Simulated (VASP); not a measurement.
# I (Cmce) in VASP: notebook

The runs below take I through single point, with PBEsol.

Everything below comes from runs of VASP 6.6.1. Logs are shortened: lines on timing, memory, paths and dates and some standing lists are left out, and cuts for length are marked.

### 1 The cell of the first run

It takes space group Cmce (No. 64, orthorhombic). The conventional cell has a = 6.173 Å, b = 4.084 Å, c = 9.120 Å, α = 90.00°, β = 90.00°, γ = 90.00°. Within 3.9 Å of I (site symmetry m) lie 12 I at 2.81 to 3.85 Å.

### 2 Single point, PBEsol

INCAR

```
  ALGO = Normal
  EDIFF = 1E-6
  ENCUT = 520
  GGA = PS
  ISIF = 2
  ISMEAR = -1
  LASPH = T
  LCHARG = T
  LELF = T
  LREAL = F
  LVHAR = T
  LWAVE = F
  NBANDS = 22
  NELM = 100
  PREC = Accurate
  SIGMA = 0.05
```

KPOINTS

```
k-points
0
Gamma
  7 7 3
```

POSCAR

```
I
1.0
    3.0865971950     -2.0421921716      0.0000000000
    3.0865971950      2.0421921716      0.0000000000
    0.0000000000      0.0000000000      9.1203331831
I
4
Direct
    0.7038701647      0.2961298353      0.3759158757
    0.2038701647      0.7961298353      0.1240841243
    0.2961298353      0.7038701647      0.6240841243
    0.7961298353      0.2038701647      0.8759158757
```

Potentials or basis: VASP PAW PBE potentials, release 64 (I).

Run with:

```
cat potpaw_PBE.64/I/POTCAR > POTCAR
mpirun -np 1 vasp_std > vasp.out
```

OUTCAR:

```text
EDIFF = 1E-6
   ENCUT = 520
   GGA = PS
   ISIF = 2
   ISMEAR = -1
   LASPH = T
   LREAL = F
   NELM = 100
   PREC = Accurate

 ion  position               nearest neighbor table
   1  0.704  0.296  0.376-   3 2.81   2 3.07   2 3.07   3 3.31
   2  0.204  0.796  0.124-   4 2.81   1 3.07   1 3.07   4 3.31
   3  0.296  0.704  0.624-   1 2.81   4 3.07   4 3.07   1 3.31
   4  0.796  0.204  0.876-   2 2.81   3 3.07   3 3.07   2 3.31

  LATTYP: Found a base centered orthorhombic cell.
 ALAT       =     4.0843843432
 B/A-ratio  =     1.5114136847
 C/A-ratio  =     2.2329762375

  Lattice vectors:

 A1 = (  -3.0865971950,  -2.0421921716,   0.0000000000)
 A2 = (   3.0865971950,  -2.0421921716,   0.0000000000)
 A3 = (   0.0000000000,   0.0000000000,   9.1203331831)

Analysis of symmetry for initial positions (statically):
=====================================================================
 Subroutine PRICEL returns:
 Original cell was already a primitive cell.

 Routine SETGRP: Setting up the symmetry group for a
 base centered orthorhombic supercell.

 Subroutine GETGRP returns: Found  8 space group operations
 (whereof  4 operations were pure point group operations)
 out of a pool of  8 trial point group operations.

The static configuration has the point symmetry C_2h.
 The point group associated with its full space group is D_2h.

Analysis of symmetry for dynamics (positions and initial velocities):
=====================================================================
 Subroutine PRICEL returns:
 Original cell was already a primitive cell.

 Routine SETGRP: Setting up the symmetry group for a
 base centered orthorhombic supercell.

 Subroutine GETGRP returns: Found  8 space group operations
 (whereof  4 operations were pure point group operations)
 out of a pool of  8 trial point group operations.

The dynamic configuration has the point symmetry C_2h.
 The point group associated with its full space group is D_2h.

 Subroutine INISYM returns: Found  8 space group operations
 (whereof  4 operations are pure point group operations),
 and found     1 'primitive' translations

----------------------------------------------------------------------------------------

                                     Primitive cell

  volume of cell :     114.9787

  direct lattice vectors                    reciprocal lattice vectors
     3.086597195 -2.042192172  0.000000000     0.161990687 -0.244834941  0.000000000
     3.086597195  2.042192172  0.000000000     0.161990687  0.244834941  0.000000000
     0.000000000  0.000000000  9.120333183     0.000000000  0.000000000  0.109645117

  length of vectors
     3.701031087  3.701031087  9.120333183     0.293573042  0.293573042  0.109645117

  position of ions in fractional coordinates (direct lattice)
     0.703870165  0.296129835  0.375915876
     0.203870165  0.796129835  0.124084124
     0.296129835  0.703870165  0.624084124
     0.796129835  0.203870165  0.875915876

  ion indices of the primitive-cell ions
   primitive index   ion index
                 1           1
                 2           2
                 3           3
                 4           4

----------------------------------------------------------------------------------------

 KPOINTS: k-points

Automatic generation of k-mesh.
 Grid dimensions read from file:
 generate k-points for:    7    7    3

 Generating k-lattice:

  Cartesian coordinates                     Fractional coordinates (reciprocal lattice)
     0.023141527 -0.034976420  0.000000000     0.142857143  0.000000000  0.000000000
     0.023141527  0.034976420  0.000000000     0.000000000  0.142857143  0.000000000
     0.000000000  0.000000000  0.036548372     0.000000000  0.000000000  0.333333333

  Length of vectors
     0.041939006  0.041939006  0.036548372

  Shift w.r.t. Gamma in fractional coordinates (k-lattice)
     0.000000000  0.000000000  0.000000000

 Subroutine IBZKPT returns following result:
 ===========================================

 Found     32 irreducible k-points:

 Following reciprocal coordinates:
            Coordinates               Weight
  0.000000  0.000000  0.000000      1.000000
  0.142857 -0.000000  0.000000      4.000000
  0.285714 -0.000000  0.000000      4.000000
  0.428571 -0.000000  0.000000      4.000000
  0.142857  0.142857  0.000000      2.000000
  0.285714  0.142857  0.000000      4.000000
[... 16 lines left out ...]
  0.428571  0.142857  0.333333      8.000000
 -0.428571  0.142857  0.333333      8.000000
 [... further k-points ...]
   k-points           NKPTS =     32   k-points in BZ     NKDIM =     32   number of bands    NBANDS=     22
   number of dos      NEDOS =    301   number of ions     NIONS =      4
   total plane-waves  NPLWV =  54880
   dimension x,y,z NGX =    28 NGY =   28 NGZ =   70
   dimension x,y,z NGXF=    56 NGYF=   56 NGZF=  140
   ions per type =               4
   NGX,Y,Z   is equivalent  to a cutoff of  12.58, 12.58, 12.76 a.u.
   NGXF,Y,Z  is equivalent  to a cutoff of  25.15, 25.15, 25.52 a.u.
 SYSTEM =  unknown system
   PREC   = accura    normal or accurate (medium, high low for compatibility)
   ISTART =      0    job   : 0-new  1-cont  2-samecut
   ICHARG =      2    charge: 1-file 2-atom 10-const
   ISPIN  =      1    spin polarized calculation?
   LNONCOLLINEAR =      F non collinear calculations
   LSORBIT =      F    spin-orbit coupling
   LASPH  =      T    aspherical Exc in radial PAW
   ENCUT  =  520.0 eV  38.22 Ry    6.18 a.u.   6.88  6.88 16.96*2*pi/ulx,y,z
   NELM   =    100;   NELMIN=  2; NELMDL= -5     # of ELM steps
   EDIFF  = 0.1E-05   stopping-criterion for ELM
   LREAL  =      F    real-space projection
   EDIFFG = 0.1E-04   stopping-criterion for IOM
   NSW    =      0    number of steps for IOM
   IBRION =     -1    ionic relax: 0-MD 1-quasi-New 2-CG
   NFREE  =      0    steps in history (QN), initial steepest desc. (CG)
   ISIF   =      2    stress and relaxation
   ISYM   =      2    0-nonsym 1-usesym 2-fastsym
   POTIM  = 0.5000    time-step for ionic-motion
   TEBEG  =    0.0;   TEEND  =   0.0 temperature during run
   PSTRESS=    0.0 pullay stress
   NELECT =      28.0000    total number of electrons
   NUPDOWN=      -1.0000    fix difference up-down
   EMIN   =  10.00;   EMAX   =-10.00  energy-range for DOS
   EFERMI =   0.00;   METHOD = LEGACY
   ISMEAR =    -1;   SIGMA  =   0.05  broadening in eV -4-tet -1-fermi 0-gaus
   EFERMI_NEDOS =   21; number of points for ismear=-14 and -15
   IALGO  =     38    algorithm
   IMIX   =      4    mixing-type and parameters
     AMIX     =   0.40;   BMIX     =  1.00
     AMIX_MAG =   1.60;   BMIX_MAG =  1.00
  volume/ion in A,a.u.               =      28.74       193.98
  Fermi-wavevector in a.u.,A,eV,Ry     =   1.022324  1.931912 14.220071  1.045146
  Thomas-Fermi vector in A             =   2.155997
   LORBIT       =      0    0 simple, 1 ext, 2 COOP (PROOUT), +10 PAW based schemes
   GGA     = PS    functional components
   LHFCALC =     F    Hartree Fock is set to
   AEXX    =    0.0000 exact exchange contribution
   IVDW    =     0    specifies the selected vdW correction
   LEPSILON=     F    determine dielectric tensor
   LRPA    =     F    only Hartree local field effects (RPA)
 non-spin polarized calculation
  energy-cutoff  :      520.00
  volume of cell :      114.98
 maximum number of plane-waves:      3122
   NGX = 13   NGY = 13   NGZ = 33

 number of electron      28.0000003 magnetization

 Free energy of the ion-electron system (eV)
  ---------------------------------------------------
  ext. energy  EPLUGINS =         0.00000000
  ---------------------------------------------------
  free energy    TOTEN  =        -6.11996821 eV

  energy without entropy =       -6.11381342  energy(sigma->0) =       -6.11689082

 E-fermi :   7.4289     XC(G=0): -10.0959

 val. band max:        7.3592122398   @ k =  -0.2857   0.1429   0.3333
 cond. band min:       7.4613598711   @ k =   0.4286   0.4286   0.3333
 fundamental gap:      0.1021476313
 Fermi energy:         7.4288709410

 k-point     1 :       0.0000    0.0000    0.0000
  band No.  band energies     occupation
      1      -8.1493      2.00000
      2      -6.7638      2.00000
      3      -6.4706      2.00000
      4      -3.8231      2.00000
      5       1.1643      2.00000
      6       3.8235      2.00000
[... 14 lines left out ...]
     21      14.0176      0.00000
     22      14.3176      0.00000

 k-point     2 :       0.1429   -0.0000    0.0000
  band No.  band energies     occupation
      1      -7.9567      2.00000
      2      -6.6269      2.00000
      3      -6.3176      2.00000
      4      -3.9380      2.00000
      5       1.3394      2.00000
      6       3.4638      2.00000
[... 14 lines left out ...]
     21      14.1847      0.00000
     22      14.4355      0.00000

 k-point     3 :       0.2857   -0.0000    0.0000
  band No.  band energies     occupation
      1      -7.4095      2.00000
      2      -6.2981      2.00000
      3      -5.9171      2.00000
      4      -4.3495      2.00000
      5       1.4210      2.00000
      6       1.9087      2.00000
[... 14 lines left out ...]
     21      15.0192      0.00000
     22      15.9928      0.00000

 k-point     4 :       0.4286   -0.0000    0.0000
  band No.  band energies     occupation
      1      -6.6418      2.00000
      2      -6.1240      2.00000
      3      -5.4558      2.00000
      4      -4.9896      2.00000
      5       0.7101      2.00000
      6       0.7878      2.00000
[... 14 lines left out ...]
     21      15.6420      0.00000
     22      15.8166      0.00000

 k-point     5 :       0.1429    0.1429    0.0000
  band No.  band energies     occupation
      1      -7.9585      2.00000
      2      -6.5995      2.00000
      3      -6.2994      2.00000
      4      -3.7578      2.00000
      5       1.3459      2.00000
      6       3.5474      2.00000
[... 14 lines left out ...]
     21      14.2996      0.00000
     22      14.6684      0.00000

 k-point     6 :       0.2857    0.1429    0.0000
  band No.  band energies     occupation
      1      -7.6023      2.00000
      2      -6.3388      2.00000
      3      -6.0111      2.00000
      4      -3.8814      2.00000
      5       1.6205      2.00000
      6       2.9981      2.00000
[... 14 lines left out ...]
     21      14.6152      0.00000
     22      14.6374      0.00000

 k-point     7 :       0.4286    0.1429    0.0000
  band No.  band energies     occupation
      1      -6.9735      2.00000
      2      -6.0341      2.00000
      3      -5.5887      2.00000
      4      -4.4459      2.00000
      5       1.2418      2.00000
      6       1.4625      2.00000
[... 324 lines left out ...]
      6       1.3955      2.00000
[... 14 lines left out ...]
     21      16.0026      0.00000
     22      16.5213      0.00000

 k-point    21 :       0.1429    0.1429    0.3333
  band No.  band energies     occupation
      1      -7.7867      2.00000
      2      -7.2814      2.00000
      3      -5.3822      2.00000
      4      -4.3030      2.00000
      5       1.9883      2.00000
      6       3.1953      2.00000
[... 14 lines left out ...]
     21      14.3248      0.00000
     22      14.8900      0.00000

 k-point    22 :       0.2857    0.1429    0.3333
  band No.  band energies     occupation
      1      -7.4381      2.00000
      2      -6.9588      2.00000
      3      -5.2037      2.00000
      4      -4.2964      2.00000
      5       1.7551      2.00000
      6       2.2654      2.00000
[... 14 lines left out ...]
     21      14.3729      0.00000
     22      15.0000      0.00000

 k-point    23 :       0.4286    0.1429    0.3333
  band No.  band energies     occupation
      1      -6.8352      2.00000
      2      -6.4474      2.00000
      3      -5.1200      2.00000
      4      -4.6298      2.00000
      5       1.1102      2.00000
      6       1.6329      2.00000
[... 14 lines left out ...]
     21      14.3516      0.00000
     22      15.2299      0.00000

 k-point    24 :      -0.4286    0.1429    0.3333
  band No.  band energies     occupation
      1      -6.2703      2.00000
      2      -6.1993      2.00000
      3      -5.2292      2.00000
      4      -5.1703      2.00000
      5       1.0837      2.00000
      6       1.2303      2.00000
[... 14 lines left out ...]
     21      15.5539      0.00000
     22      15.7668      0.00000

 [... further k-points ...]

------------------------ aborting loop because EDIFF is reached ----------------------------------------

  FORCE on cell =-STRESS in cart. coord.  units (eV):
  Direction    XX          YY          ZZ          XY          YZ          ZX
  --------------------------------------------------------------------------------------
  -------------------------------------------------------------------------------------
  Total        7.1562717      7.1526980      7.1856398      0.0000000      0.0000000      0.0000000
  in kB       99.7195113     99.6697127    100.1287428      0.0000000      0.0000000      0.0000000
  external PRESSURE =      99.8393223 kB  Pullay stress =       0.0000000 kB

 VOLUME and BASIS-vectors are now :
 -----------------------------------------------------------------------------
  energy-cutoff  :      520.00
  volume of cell :      114.98
      direct lattice vectors                 reciprocal lattice vectors
     3.086597195 -2.042192172  0.000000000     0.161990687 -0.244834941  0.000000000
     3.086597195  2.042192172  0.000000000     0.161990687  0.244834941  0.000000000
     0.000000000  0.000000000  9.120333183     0.000000000  0.000000000  0.109645117

 POSITION                                       TOTAL-FORCE (eV/Angst)
 -----------------------------------------------------------------------------------
      3.08660     -0.83268      3.42848         0.000000     -0.001572      0.001157
      3.08660      1.20951      1.13169         0.000000     -0.001572     -0.001157
      3.08660      0.83268      5.69186         0.000000      0.001572     -0.001157
      3.08660     -1.20951      7.98864         0.000000      0.001572      0.001157
 -----------------------------------------------------------------------------------
    total drift:                                0.000000     -0.000000     -0.000000

  FREE ENERGIE OF THE ION-ELECTRON SYSTEM (eV)
  ---------------------------------------------------
  free  energy   TOTEN  =        -6.1199682122 eV

  energy  without entropy=       -6.1138134220  energy(sigma->0) =       -6.11689082
```

Wall time 1.9 min (1 thread of AMD EPYC, shared host); peak memory 0.21 GiB.

What came out:

- Free energy: -6.1200 eV
- Pressure: 10.0 GPa
- Band gap on the k mesh: 0.10 eV (least direct gap 0.79 eV)

Caveat: the cell stands under pressure; the PAW data sets were made with another functional, which shifts forces and pressure a little; spin-orbit coupling is left out, which moves the levels of the heavy elements.

### 3 Single point, PBEsol

This run uses another cell than the first one, of 31.73 Å³/atom.

INCAR

```
SYSTEM = I
ALGO     = Normal         ! electronic algorithm
EDIFF    = 1E-7           ! SCF threshold, eV
ENCUT    = 520            ! plane-wave cutoff, eV
GGA      = PS             ! functional
ISIF     = 2              ! what is computed and relaxed
ISMEAR   = -1             ! smearing method
LASPH    = .True.         ! aspherical terms in the spheres
LCHARG   = .True.         ! write CHGCAR
LELF     = .True.         ! ELF
LREAL    = .False.        ! projectors in reciprocal space
LVHAR    = .True.       
LWAVE    = .False.        ! write WAVECAR
NBANDS   = 22             ! bands
NELM     = 60             ! most SCF steps
PREC     = Accurate       ! precision mode
SIGMA    = 0.05           ! smearing width, eV
```

KPOINTS

```
k-points
0
Gamma
  7 7 3
  0 0 0
```

POSCAR

```
I
1.0
    3.2544362388     -2.0919732530      0.0000000000
    3.2544362388      2.0919732530      0.0000000000
    0.0000000000      0.0000000000      9.3201441409
I
4
Direct
    0.6923195411      0.3076804589      0.3764436371
    0.1923195411      0.8076804589      0.1235563629
    0.3076804589      0.6923195411      0.6235563629
    0.8076804589      0.1923195411      0.8764436371
```

Potentials or basis: VASP PAW PBE potentials, release 64 (I).

Run with:

```
cat potpaw_PBE.64/I/POTCAR > POTCAR
mpirun -np 1 vasp_std > vasp.out
```

It took 2.7 min on 1 thread of AMD EPYC, shared host; peak memory 0.23 GiB.

Results (log left out):

- Free energy: -6.6615 eV
- Pressure: 5.0 GPa
- Band gap on the k mesh: 0.48 eV (least direct gap 1.03 eV)

Levels at points of the mesh, in eV from the valence-band top:
```
           k point  band 12  band 13  band 14  band 15  band 16  band 17
(0.00, 0.00, 0.00)    -0.56    -0.19    -0.06     1.35     2.15     3.89
```

Caveat: the cell stands under pressure; the PAW data sets were made with another functional, which shifts forces and pressure a little; spin-orbit coupling is left out, which moves the levels of the heavy elements. A k mesh can miss the band edges.
